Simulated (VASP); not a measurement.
A run of VASP 6.6.1 is set up as follows.

INCAR

```
PREC     = Accurate       # precision mode
ENCUT    = 520            # plane-wave cutoff, eV
EDIFF    = 1E-7           # SCF threshold, eV
ISMEAR   = 0              # smearing method
SIGMA    = 0.1            # smearing width, eV
LREAL    = False          # projectors in reciprocal space
LASPH    = True           # aspherical terms in the spheres
NELM     = 150            # most SCF steps
ALGO     = Normal         # electronic algorithm
ISIF     = 2              # what is computed and relaxed
LWAVE    = False          # write WAVECAR
LCHARG   = False          # write CHGCAR
ISPIN    = 2              # spin polarisation
MAGMOM   = 0 0 0 0 1 1    # initial moments
LORBIT   = 11             # projections on sites
GGA      = PE             # functional
NBANDS   = 28             # bands
```

The input KPOINTS:

```
regular mesh
0
Gamma
  6 6 4
```

File POSCAR:

```
SrAl3O2
1.0
    5.2079190320      0.0000000000      0.0000000000
   -2.6039595160      4.5101901826      0.0000000000
    0.0000000000      0.0000000000      5.0394836582
Sr Al O
1 3 2
Direct
    0.0000000000      0.0000000000      0.0944643762
    0.5000000000      0.0000000000      0.5447660531
    0.0000000000      0.5000000000      0.5447660531
    0.5000000000      0.5000000000      0.5447660531
    0.3333333333      0.6666666667      0.7785567473
    0.6666666667      0.3333333333      0.7785567473
```

Potentials or basis: VASP PAW PBE potentials, release 64 (Sr_sv, Al, O).

Command:

```sh
$ cat potpaw_PBE.64/Sr_sv/POTCAR potpaw_PBE.64/Al/POTCAR potpaw_PBE.64/O/POTCAR > POTCAR
$ mpirun -np 1 vasp_std > vasp.out
```

(1) Estimate the pressure.

(2) What does it give for the largest force?

(3) What does it give for the net moment?

Answers

(1) 0.1 GPa.

(2) 0.026 eV/Å.

(3) 0.00 μB per cell.

The PBE single point behind this (6 atoms in its input) needed 90 s of wall time on one MPI rank of Intel Xeon 6975P-C (Granite Rapids). The host was shared with other jobs, which can slow a run.
